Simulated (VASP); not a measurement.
# Ge2Sb2Te5 (P-3m1) in VASP: notebook

Ge2Sb2Te5 is run at these levels: PBEsol; tasks: single point.

All numbers are computed with VASP 6.6.1; they aren't measurements. Logs are shortened: lines on timing, memory, paths and dates and some standing lists are left out, and cuts for length are marked.

## 1. The cell of the first run

The structure is trigonal, space group P-3m1 (No. 164). Conventional cell: a = 4.202 Å, b = 4.202 Å, c = 18.606 Å, α = 90.00°, β = 90.00°, γ = 120.00°. Ge (site symmetry 3m) has 6 Te at 2.81 to 3.17 Å within 3.7 Å. Sb (site symmetry 3m) has 6 Te at 2.99 to 3.14 Å within 3.9 Å. Within 4.5 Å of Te (site symmetry -3m) lie 6 Sb at 3.14 Å and 12 Te at 4.20 to 4.46 Å. Te (site symmetry 3m) has 3 Sb at 2.99 Å and 3 Ge at 3.17 Å within 3.9 Å. Within 3.7 Å of Te (site symmetry 3m) lie 3 Ge at 2.81 Å.

## 2. Single point, PBEsol (the distance across one plane changed)

Contents of INCAR:

```
SYSTEM = Ge2Sb2Te5
PREC = Accurate
ENCUT = 520
EDIFF = 1E-6
ISMEAR = 0
SIGMA = 0.15
LREAL = .FALSE.
LASPH = .TRUE.
NELM = 100
ALGO = Normal
ISIF = 2
LWAVE = .FALSE.
LCHARG = .FALSE.
GGA = PS
NBANDS = 44
```

Contents of KPOINTS:

```
Automatic mesh
0
G
  11 11 3
  0 0 0
```

Contents of POSCAR:

```
Ge2Sb2Te5
1.0
   -4.2017346381      0.0000000000      0.0000000000
   -2.1008673191     -3.6388089366      0.0000000000
    0.0000000000      0.0000000000     18.6060817248
Ge Sb Te
2 2 5
Direct
    1.0000000000      1.0000000000      0.7705403669
    0.0000000000      0.0000000000      0.1488408321
    0.3333333333      0.3333333333      0.5669769384
    0.6666666667      0.6666666667      0.3524042606
    0.0000000000      0.0000000000      0.4596905995
    0.3333333333      0.3333333333      0.2583996846
    0.6666666667      0.6666666667      0.6609815144
    0.3333333333      0.3333333333      0.8464578808
    0.6666666667      0.6666666667      0.0729233182
```

Potentials or basis: VASP PAW PBE potentials, release 64 (Ge_d, Sb, Te).

On the command line:

```sh
cat potpaw_PBE.64/Ge_d/POTCAR potpaw_PBE.64/Sb/POTCAR potpaw_PBE.64/Te/POTCAR > POTCAR
mpirun -np 1 vasp_std > vasp.out
```

OUTCAR:

```text
SYSTEM = Ge2Sb2Te5
   PREC = Accurate
   ENCUT = 520
   EDIFF = 1E-6
   ISMEAR = 0
   LREAL = .FALSE.
   LASPH = .TRUE.
   NELM = 100
   ISIF = 2
   GGA = PS

 ion  position               nearest neighbor table
   1  0.000  0.000  0.771-   8 2.81   8 2.81   8 2.81   7 3.17   7 3.17   7 3.17
   2  0.000  0.000  0.149-   9 2.81   9 2.81   9 2.81   6 3.17   6 3.17   6 3.17
   3  0.333  0.333  0.567-   7 2.99   7 2.99   7 2.99   5 3.14   5 3.14   5 3.14
   4  0.667  0.667  0.352-   6 2.99   6 2.99   6 2.99   5 3.14   5 3.14   5 3.14
   5  0.000  0.000  0.460-   3 3.14   4 3.14   4 3.14   3 3.14   3 3.14   4 3.14
   6  0.333  0.333  0.258-   4 2.99   4 2.99   4 2.99   2 3.17   2 3.17   2 3.17
   7  0.667  0.667  0.661-   3 2.99   3 2.99   3 2.99   1 3.17   1 3.17   1 3.17
   8  0.333  0.333  0.846-   1 2.81   1 2.81   1 2.81
   9  0.667  0.667  0.073-   2 2.81   2 2.81   2 2.81

  LATTYP: Found a hexagonal cell.
 ALAT       =     4.2017346382
 C/A-ratio  =     4.4281905753

  Lattice vectors:

 A1 = (   2.1008673191,   3.6388089366,   0.0000000000)
 A2 = (  -4.2017346381,   0.0000000000,   0.0000000000)
 A3 = (   0.0000000000,   0.0000000000,  18.6060817248)

Analysis of symmetry for initial positions (statically):
=====================================================================
 Subroutine PRICEL returns:
 Original cell was already a primitive cell.

 Routine SETGRP: Setting up the symmetry group for a
 hexagonal supercell.

 Subroutine GETGRP returns: Found 12 space group operations
 (whereof  6 operations were pure point group operations)
 out of a pool of 24 trial point group operations.

The static configuration has the point symmetry C_3v.
 The point group associated with its full space group is D_3d.

Analysis of symmetry for dynamics (positions and initial velocities):
=====================================================================
 Subroutine PRICEL returns:
 Original cell was already a primitive cell.

 Routine SETGRP: Setting up the symmetry group for a
 hexagonal supercell.

 Subroutine GETGRP returns: Found 12 space group operations
 (whereof  6 operations were pure point group operations)
 out of a pool of 24 trial point group operations.

The dynamic configuration has the point symmetry C_3v.
 The point group associated with its full space group is D_3d.

 Subroutine INISYM returns: Found 12 space group operations
 (whereof  6 operations are pure point group operations),
 and found     1 'primitive' translations

----------------------------------------------------------------------------------------

                                     Primitive cell

  volume of cell :     284.4741

  direct lattice vectors                    reciprocal lattice vectors
    -4.201734638  0.000000000  0.000000000    -0.237996943  0.137407599  0.000000000
    -2.100867319 -3.638808937  0.000000000     0.000000000 -0.274815198  0.000000000
     0.000000000  0.000000000 18.606081725     0.000000000  0.000000000  0.053745867

  length of vectors
     4.201734638  4.201734638 18.606081725     0.274815198  0.274815198  0.053745867

  position of ions in fractional coordinates (direct lattice)
     0.000000000  0.000000000  0.770540367
     0.000000000  0.000000000  0.148840832
     0.333333333  0.333333333  0.566976938
     0.666666667  0.666666667  0.352404261
     0.000000000  0.000000000  0.459690600
     0.333333333  0.333333333  0.258399685
     0.666666667  0.666666667  0.660981514
     0.333333333  0.333333333  0.846457881
     0.666666667  0.666666667  0.072923318

  ion indices of the primitive-cell ions
   primitive index   ion index
                 1           1
                 2           2
                 3           3
                 4           4
                 5           5
                 6           6
                 7           7
                 8           8
                 9           9

----------------------------------------------------------------------------------------

 KPOINTS: Automatic mesh

Automatic generation of k-mesh.
 Grid dimensions read from file:
 generate k-points for:   11   11    3

 Generating k-lattice:

  Cartesian coordinates                     Fractional coordinates (reciprocal lattice)
    -0.021636086  0.012491600  0.000000000     0.090909091  0.000000000  0.000000000
     0.000000000 -0.024983200  0.000000000     0.000000000  0.090909091  0.000000000
     0.000000000  0.000000000  0.017915289     0.000000000  0.000000000  0.333333333

  Length of vectors
     0.024983200  0.024983200  0.017915289

  Shift w.r.t. Gamma in fractional coordinates (k-lattice)
     0.000000000  0.000000000  0.000000000

 Subroutine IBZKPT returns following result:
 ===========================================

 Found     42 irreducible k-points:

 Following reciprocal coordinates:
            Coordinates               Weight
  0.000000  0.000000  0.000000      1.000000
  0.090909 -0.000000  0.000000      6.000000
  0.181818  0.000000  0.000000      6.000000
  0.272727  0.000000  0.000000      6.000000
  0.363636 -0.000000  0.000000      6.000000
  0.454545 -0.000000  0.000000      6.000000
[... 16 lines left out ...]
  0.272727  0.272727  0.333333      6.000000
  0.363636 -0.000000  0.333333      6.000000
 [... further k-points ...]
   k-points           NKPTS =     42   k-points in BZ     NKDIM =     42   number of bands    NBANDS=     44
   number of dos      NEDOS =    301   number of ions     NIONS =      9
   total plane-waves  NPLWV = 143360
   dimension x,y,z NGX =    32 NGY =   32 NGZ =  140
   dimension x,y,z NGXF=    64 NGYF=   64 NGZF=  280
   ions per type =               2   2   5
   NGX,Y,Z   is equivalent  to a cutoff of  12.66, 12.66, 12.51 a.u.
   NGXF,Y,Z  is equivalent  to a cutoff of  25.32, 25.32, 25.02 a.u.
 SYSTEM =  Ge2Sb2Te5
   PREC   = accura    normal or accurate (medium, high low for compatibility)
   ISTART =      0    job   : 0-new  1-cont  2-samecut
   ICHARG =      2    charge: 1-file 2-atom 10-const
   ISPIN  =      1    spin polarized calculation?
   LNONCOLLINEAR =      F non collinear calculations
   LSORBIT =      F    spin-orbit coupling
   LASPH  =      T    aspherical Exc in radial PAW
   ENCUT  =  520.0 eV  38.22 Ry    6.18 a.u.   7.81  7.81 34.59*2*pi/ulx,y,z
   NELM   =    100;   NELMIN=  2; NELMDL= -5     # of ELM steps
   EDIFF  = 0.1E-05   stopping-criterion for ELM
   LREAL  =      F    real-space projection
   EDIFFG = 0.1E-04   stopping-criterion for IOM
   NSW    =      0    number of steps for IOM
   IBRION =     -1    ionic relax: 0-MD 1-quasi-New 2-CG
   NFREE  =      0    steps in history (QN), initial steepest desc. (CG)
   ISIF   =      2    stress and relaxation
   ISYM   =      2    0-nonsym 1-usesym 2-fastsym
   POTIM  = 0.5000    time-step for ionic-motion
   TEBEG  =    0.0;   TEEND  =   0.0 temperature during run
   PSTRESS=    0.0 pullay stress
   NELECT =      68.0000    total number of electrons
   NUPDOWN=      -1.0000    fix difference up-down
   EMIN   =  10.00;   EMAX   =-10.00  energy-range for DOS
   EFERMI =   0.00;   METHOD = LEGACY
   ISMEAR =     0;   SIGMA  =   0.15  broadening in eV -4-tet -1-fermi 0-gaus
   EFERMI_NEDOS =   21; number of points for ismear=-14 and -15
   IALGO  =     38    algorithm
   IMIX   =      4    mixing-type and parameters
     AMIX     =   0.40;   BMIX     =  1.00
     AMIX_MAG =   1.60;   BMIX_MAG =  1.00
  volume/ion in A,a.u.               =      31.61       213.30
  Fermi-wavevector in a.u.,A,eV,Ry     =   1.016007  1.919976 14.044900  1.032271
  Thomas-Fermi vector in A             =   2.149326
   LORBIT       =      0    0 simple, 1 ext, 2 COOP (PROOUT), +10 PAW based schemes
   GGA     = PS    functional components
   LHFCALC =     F    Hartree Fock is set to
   AEXX    =    0.0000 exact exchange contribution
   IVDW    =     0    specifies the selected vdW correction
   LEPSILON=     F    determine dielectric tensor
   LRPA    =     F    only Hartree local field effects (RPA)
 non-spin polarized calculation
 Gauss-broadening in eV      SIGMA  =   0.15
  energy-cutoff  :      520.00
  volume of cell :      284.47
 maximum number of plane-waves:      7686
   NGX = 15   NGY = 15   NGZ = 69

 number of electron      68.0000015 magnetization

 Free energy of the ion-electron system (eV)
  ---------------------------------------------------
  ext. energy  EPLUGINS =         0.00000000
  ---------------------------------------------------
  free energy    TOTEN  =       -37.29817065 eV

  energy without entropy =      -37.29225110  energy(sigma->0) =      -37.29521087

 E-fermi :   5.7052     XC(G=0):  -9.2451

 val. band max:        5.6978404439   @ k =   0.0000   0.0000   0.3333
 cond. band min:       5.8300912570   @ k =   0.0000   0.0000   0.0000
 fundamental gap:      0.1322508131
 Fermi energy:         5.7052171873

 k-point     1 :       0.0000    0.0000    0.0000
  band No.  band energies     occupation
      1     -18.9866      2.00000
      2     -18.9866      2.00000
      3     -18.9866      2.00000
      4     -18.9866      2.00000
      5     -18.9724      2.00000
      6     -18.9724      2.00000
[... 36 lines left out ...]
     43       7.8456      0.00000
     44       8.0850      0.00000

 k-point     2 :       0.0909   -0.0000    0.0000
  band No.  band energies     occupation
      1     -18.9868      2.00000
      2     -18.9868      2.00000
      3     -18.9863      2.00000
      4     -18.9863      2.00000
      5     -18.9726      2.00000
      6     -18.9726      2.00000
[... 36 lines left out ...]
     43       8.0482      0.00000
     44       8.2561      0.00000

 k-point     3 :       0.1818    0.0000    0.0000
  band No.  band energies     occupation
      1     -18.9873      2.00000
      2     -18.9873      2.00000
      3     -18.9857      2.00000
      4     -18.9857      2.00000
      5     -18.9729      2.00000
      6     -18.9729      2.00000
[... 976 lines left out ...]
     43       8.7647      0.00000
     44       8.8396      0.00000

 k-point    24 :       0.3636   -0.0000    0.3333
  band No.  band energies     occupation
      1     -18.9886      2.00000
      2     -18.9886      2.00000
      3     -18.9842      2.00000
      4     -18.9842      2.00000
      5     -18.9738      2.00000
      6     -18.9738      2.00000
[... 36 lines left out ...]
     43       8.7917      0.00000
     44       9.1899      0.00000

 [... further k-points ...]

------------------------ aborting loop because EDIFF is reached ----------------------------------------

  FORCE on cell =-STRESS in cart. coord.  units (eV):
  Direction    XX          YY          ZZ          XY          YZ          ZX
  --------------------------------------------------------------------------------------
  -------------------------------------------------------------------------------------
  Total       -1.1687265     -1.1687265     -0.4202787     -0.0000000      0.0000000     -0.0000000
  in kB       -6.5823454     -6.5823454     -2.3670375     -0.0000000      0.0000000     -0.0000000
  external PRESSURE =      -5.1772428 kB  Pullay stress =       0.0000000 kB

 VOLUME and BASIS-vectors are now :
 -----------------------------------------------------------------------------
  energy-cutoff  :      520.00
  volume of cell :      284.47
      direct lattice vectors                 reciprocal lattice vectors
    -4.201734638  0.000000000  0.000000000    -0.237996943  0.137407599  0.000000000
    -2.100867319 -3.638808937  0.000000000     0.000000000 -0.274815198  0.000000000
     0.000000000  0.000000000 18.606081725     0.000000000  0.000000000  0.053745867

 POSITION                                       TOTAL-FORCE (eV/Angst)
 -----------------------------------------------------------------------------------
      0.00000      0.00000     14.33674         0.000000      0.000000      0.054486
      0.00000      0.00000      2.76934        -0.000000     -0.000000     -0.054486
     -2.10087     -1.21294     10.54922        -0.000000     -0.000000     -0.013324
     -4.20173     -2.42587      6.55686        -0.000000      0.000000      0.013324
      0.00000      0.00000      8.55304        -0.000000     -0.000000      0.000000
     -2.10087     -1.21294      4.80781        -0.000000      0.000000     -0.017569
     -4.20173     -2.42587     12.29828        -0.000000     -0.000000      0.017569
     -2.10087     -1.21294     15.74926        -0.000000     -0.000000      0.012792
     -4.20173     -2.42587      1.35682         0.000000      0.000000     -0.012792
 -----------------------------------------------------------------------------------
    total drift:                                0.000000      0.000000     -0.000534

  FREE ENERGIE OF THE ION-ELECTRON SYSTEM (eV)
  ---------------------------------------------------
  free  energy   TOTEN  =       -37.2981706470 eV

  energy  without entropy=      -37.2922511001  energy(sigma->0) =      -37.29521087
```

Wall time 9.5 min (1 thread of Intel Xeon Platinum 8488C (Sapphire Rapids), shared host); peak memory 0.67 GiB.

Results:

```
Free energy            : -37.2982 eV
Pressure               : -0.5 GPa
Largest force          : 0.054 eV/Å
Band gap on the k mesh : 0.10 eV (least direct gap 0.24 eV)
```

Forces in eV/Å, atoms in the order of the input:
```
Ge   0.000  0.000  0.054
Ge   0.000  0.000 -0.054
Sb   0.000  0.000 -0.013
Sb   0.000  0.000  0.013
Te   0.000  0.000  0.000
Te   0.000  0.000 -0.018
Te   0.000  0.000  0.018
Te   0.000  0.000  0.013
Te   0.000  0.000 -0.013
```

Levels at points of the mesh, in eV from the valence-band top:
```tsv
k point	band 31	band 32	band 33	band 34	band 35	band 36	band 37	band 38
(0.00, 0.00, 0.00)	-1.22	-0.86	-0.85	-0.13	0.10	0.24	0.24	1.15
```

Caveat: the cell differs from its parent crystal (the distance across one plane changed); the PAW data sets were made with another functional, which shifts forces and pressure a little; spin-orbit coupling is left out, which moves the levels of the heavy elements; this functional lacks dispersion, which binds layers or chains, so the pressure and a relaxed spacing across them are unreliable. A k mesh can miss the band edges.

[end of part 1 of 2]

The gap in the log of VASP goes by the Fermi energy; the results here count the filled bands.